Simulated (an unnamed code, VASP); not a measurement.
Two plane-wave programs on Al2O3

```
CELL_PARAMETERS angstrom
2.26234 1.30617 4.93900
-2.26234 1.30617 4.93900
0.00000 -2.61233 4.93900
ATOMIC_POSITIONS crystal
Al 0.84070 0.84070 0.84070
Al 0.65930 0.65930 0.65930
Al 0.15930 0.15930 0.15930
Al 0.34070 0.34070 0.34070
O 0.05616 0.44384 0.75000
O 0.75000 0.05616 0.44384
O 0.44384 0.75000 0.05616
O 0.94384 0.55616 0.25000
O 0.25000 0.94384 0.55616
O 0.55616 0.25000 0.94384
```

Alike in both runs: task single point; functional PBE; k mesh 6 × 6 × 6; occupations gaussian, width 0.05 eV; no spin polarisation.

|  | VASP | unnamed code |
| --- | --- | --- |
| version | VASP 6.6.1 | unnamed code |
| potentials or method | VASP PAW PBE potentials, release 64 (Al, O) | scalar-relativistic, plane waves, PAW |
| plane-wave cutoff (eV) | 520 | 520 |
| valence electrons in the cell | 48 | 48 |

|  | VASP | unnamed code | unnamed code less VASP |
| --- | --- | --- | --- |
| gap on the k mesh at the Fermi level (eV) | 4.30 | 4.31 | +0.013 |
| least direct gap on the mesh (eV) | 4.30 | 4.31 | +0.013 |
| pressure (GPa) | 3.1 | 3.1 | +0.01 |
| traceless stress, the component that is largest in VASP (GPa) | -50.64 | -50.65 | -0.018 |
| rms of the force components (eV/Å) | 0.723 | 0.716 | -0.0068 |

Atom by atom the forces differ by 0.008 eV/Å (rms over components).

Time and hardware:

|  | VASP | unnamed code |
| --- | --- | --- |
| wall time | not given | 10 s |
| run on | 1 core | 2 threads |
| processor | AMD EPYC 9R45 (Zen 5) | Arm Neoverse N1 |
| launch command | `mpirun -np 1 vasp_std > vasp.out` | `dft run input.yaml --threads 2 --pin off --max-ram 4096MiB --backend cpu --events-out ev --progress --plain --runs-dir out` |

Each time is that of a single run on a host shared with other jobs, which can slow it. A time includes anything else that the run computed. The unnamed code was a development build.
